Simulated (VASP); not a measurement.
Set up this calculation in VASP 6.6.1, as the native input.

- Task: single point
- Functional: PBE
- Potentials or basis: VASP PAW PBE potentials, release 64 (Cu, I)
- Cutoff: 600 eV
- k mesh: 8 × 8 × 8
- Occupations: gaussian, width 0.02 eV
- Spin: no spin polarisation
- Dipole correction: no
- Further INCAR settings: ALGO = Normal; EDIFF = 1e-06; NBANDS = 16

The structure of CuI lies in POSCAR:

```
CuI
1.0
    0.0000000000      3.0395399513      3.0395399513
    3.0395399513      0.0000000000      3.0395399513
    3.0395399513      3.0395399513      0.0000000000
Cu I
1 1
Direct
    0.2500000000      0.2500000000      0.2500000000
    0.0000000000      0.0000000000      0.0000000000
```

These files were run (other wordings do the same):

INCAR

```
SYSTEM = CuI
PREC     = Accurate       ! precision mode
ENCUT    = 600            ! plane-wave cutoff, eV
EDIFF    = 1E-6           ! SCF threshold, eV
ISMEAR   = 0              ! smearing method
SIGMA    = 0.02           ! smearing width, eV
LREAL    = .FALSE.        ! projectors in reciprocal space
LASPH    = .TRUE.         ! aspherical terms in the spheres
NELM     = 120            ! most SCF steps
ALGO     = Normal         ! electronic algorithm
ISIF     = 2              ! what is computed and relaxed
LWAVE    = .FALSE.        ! write WAVECAR
LCHARG   = .FALSE.        ! write CHGCAR
GGA      = PE             ! functional
NBANDS   = 16             ! bands
GGA_COMPAT= .FALSE.
```

KPOINTS

```
Automatic mesh
0
G
  8 8 8
  0 0 0
```

Potentials or basis: VASP PAW PBE potentials, release 64 (Cu, I).

The run is started by

```sh
$ cat potpaw_PBE.64/Cu/POTCAR potpaw_PBE.64/I/POTCAR > POTCAR
$ mpirun -np 1 vasp_std > vasp.out
```

Results of the run:

The pressure is 0.0 GPa. The band gap on the k mesh is 1.12 eV.

Caveat: spin-orbit coupling is left out, which moves the levels of the heavy elements.

Wall time 45 s on 1 thread of Intel(R) Xeon(R) Processor (Emerald Rapids), with other jobs on the host, peak memory 0.22 GiB.
